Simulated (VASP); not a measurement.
Ti2HC: single point with PBEsol

Crystal: Ti2HC.

```
Ti H C
1.0
     1.61582    0.93289    4.93211
    -1.61582    0.93289    4.93211
     0.00000   -1.86578    4.93211
Ti H C
2 1 1
Direct
  0.77080 0.77080 0.77080
  0.22920 0.22920 0.22920
  0.00000 0.00000 0.00000
  0.50000 0.50000 0.50000
```

This cell differs from its parent crystal: strained and its atoms moved.

```
Program                : VASP 6.6.1
Task                   : single point
Functional             : PBEsol
Potentials or basis    : VASP PAW PBE potentials, release 64 (Ti_sv, H, C)
Cutoff                 : 520 eV
k mesh                 : 15 × 15 × 15
Occupations            : gaussian, width 0.1 eV
Spin                   : no spin polarisation
Dipole correction      : no
Further INCAR settings : ALGO = Normal; EDIFF = 1e-07; NBANDS = 22
```

- Pressure: -2.9 GPa
- Largest force: 3.453 eV/Å
- Band gap on the k mesh: zero (an odd number of electrons rules out a gap without spin polarisation)

Forces in eV/Å, atoms in the order of the input:
```
Ti   0.000  0.000 -3.453
Ti   0.000  0.000  3.453
H    0.000  0.000  0.000
C    0.000  0.000  0.000
```

Stress tensor (GPa, compression positive):
```
-6.72  0.00  0.00
 0.00 -6.72  0.00
 0.00  0.00  4.60
```

Levels at points of the mesh, in eV from the Fermi level:
| k point | band 11 | band 12 | band 13 | band 14 | band 15 | band 16 | band 17 | band 18 |
| --- | --- | --- | --- | --- | --- | --- | --- | --- |
| (0.00, 0.00, 0.00) | -4.97 | -3.64 | -3.64 | -0.16 | -0.16 | 2.10 | 2.10 | 2.13 |

Wall time 5.4 min on 1 thread of Intel(R) Xeon(R) 6975P-C (Granite Rapids), with other jobs on the host, peak memory 0.48 GiB.

Caveat: the cell differs from its parent crystal (strained and its atoms moved); the stress differs along the axes, from -7 to 5 GPa; the PAW data sets were made with another functional, which shifts forces and pressure a little; an odd number of electrons without spin polarisation forces a metal; a magnetic or distorted state may lie lower.
